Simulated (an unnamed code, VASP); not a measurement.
## Two plane-wave programs on Ti4W

```xyz
5
Lattice="2.2931 1.3239 4.6273 -2.2931 1.3239 4.6273 0.0000 -2.6478 4.6273" Properties=species:S:1:pos:R:3 pbc="T T T"
Ti    0.0000    0.0000   11.3310
Ti    0.0000    0.0000    5.5139
Ti    0.0000    0.0000    8.3680
Ti    0.0000    0.0000    2.5508
W     0.0000    0.0000    0.0000
```

Alike in both runs: functional PBE; k mesh 12 × 12 × 12; occupations gaussian, width 0.1 eV; no spin polarisation.

The unnamed code relaxed the structure, and its values are those at the end. VASP's run is a single point on that final structure, the one shown.

```csv
,VASP,unnamed code
version,VASP 6.6.1,unnamed code
potentials or method,"VASP PAW PBE potentials, release 64 (Ti_sv, W_sv)","scalar-relativistic, plane waves, PAW"
plane-wave cutoff (eV),520,420
valence electrons in the cell,62,62
```

The unnamed code gave:

* gap on the k mesh at the Fermi level (eV): none
* pressure (GPa): 0.0
* rms of the force components (eV/Å): 0.002

**Question.** Which values does VASP return?

**Answer.** gap on the k mesh at the Fermi level (eV): none; pressure (GPa): -0.1; rms of the force components (eV/Å): 0.010.

A gap of «none» marks a metal or a gap that the smearing closes.

Spin-orbit coupling is off throughout.

Run times:

- unnamed code: 163 s of wall time on 1 thread of an Intel Xeon Platinum 8223CL (Skylake/Cascade Lake), started by `dft run input.yaml --threads 1 --pin off --max-ram 2560MiB --backend cpu --events-out ev --progress --plain --runs-dir out`.

Each run was timed once on a host shared with other jobs, which can slow it. The unnamed code's time covers its whole relaxation, of 5 steps. The unnamed code was a development build. These times show the scale of the cost.
